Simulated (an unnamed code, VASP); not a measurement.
NaCl in VASP and in the unnamed code

```
CELL_PARAMETERS angstrom
2.86000 0.01430 0.01430
0.01430 2.86000 0.01430
0.01430 0.01430 2.86000
ATOMIC_POSITIONS crystal
Na 0.00000 0.00000 0.00000
Cl 0.50000 0.50000 0.50000
```

Change from the starting cell: equal xy, yz and zx shear strains of +1 %, crystal datasets.

Alike in both runs: task electric field gradients; functional PBE; k mesh 8 × 8 × 8; occupations fermi-dirac, width 0.02 eV; no spin polarisation.

```csv
,VASP,unnamed code
version,VASP 6.6.1,unnamed code
potentials or method,"VASP PAW PBE potentials, release 64 (Na_pv, Cl), cutoff 400 eV","all-electron PAW with datasets made for the crystal, scalar-relativistic"
```

The unnamed code gave:

```
gap on the k mesh at the Fermi level (eV)                     : 4.37
pressure (GPa)                                                : 65.0
traceless stress, the component that is largest in VASP (GPa) : -0.68
size of Vzz on the site where it differs most (V/Å²)          : 1.9
```

**Question.** Which values does VASP return?

**Answer.** gap on the k mesh at the Fermi level (eV): 4.42; pressure (GPa): 64.9; traceless stress, the component that is largest in VASP (GPa): -0.70; size of Vzz on the site where it differs most (V/Å²): 2.1.

Both programs put the cell under a high pressure, so it lies far from rest at this level. The unnamed code ran all-electron here, and VASP with PAW potentials.

Noted on VASP's run: the cell as given lies far from equilibrium.

How long it took:

- unnamed code: 2.4 s of wall time on 1 thread of an AMD EPYC 9B45 (Zen 5), started by `dft run input.yaml --threads 1 --pin off --max-ram 3072MiB --backend cpu --events-out ev --progress --plain --runs-dir out`.

Each run was timed once on a host shared with other jobs, which can slow it. A run may also have computed things that aren't shown. The unnamed code was a development build. These times show the scale of the cost.
